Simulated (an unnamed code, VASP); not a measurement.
# Two plane-wave programs on InP

```
In P
1.0
     0.00000    2.91343    2.91343
     2.91343    0.00000    2.91343
     2.91343    2.91343    0.00000
In P
1 1
Cartesian
  0.0000 0.0000 0.0000
  1.4567 1.4567 1.4567
```

Alike in both runs: task single point; functional LDA; k mesh 10 × 10 × 10; occupations gaussian, width 0.02 eV; no spin polarisation.

|  | VASP | unnamed code |
| --- | --- | --- |
| version | VASP 6.6.1 | unnamed code |
| potentials or method | VASP PAW LDA potentials, release 64 (In_d, P) | scalar-relativistic, plane waves, PAW |
| plane-wave cutoff (eV) | 500 | 420 |
| valence electrons in the cell | 18 | 18 |

|  | VASP | unnamed code | unnamed code less VASP |
| --- | --- | --- | --- |
| gap on the k mesh at the Fermi level (eV) | 0.61 | 0.58 | -0.031 |
| least direct gap on the mesh (eV) | 0.61 | 0.58 | -0.031 |
| pressure (GPa) | 0.0 | 0.0 | -0.02 |

The unnamed code warns that its potentials were made for another functional, while VASP's fit it. LDA's correlation is that of Perdew and Zunger in VASP and of Perdew and Wang (1992) in the unnamed code.

Run times:

- unnamed code: 1.3 s of wall time on 4 threads of an Intel Xeon Platinum 8488C (Sapphire Rapids), started by `dft run input.yaml --threads 4 --pin off --max-ram 10240MiB --backend cpu --events-out ev --progress --plain --runs-dir out`.

Each time is that of a single run on a shared host, so it is rough. A time includes anything else that the run computed. The unnamed code was a development build. These times show the scale of the cost.
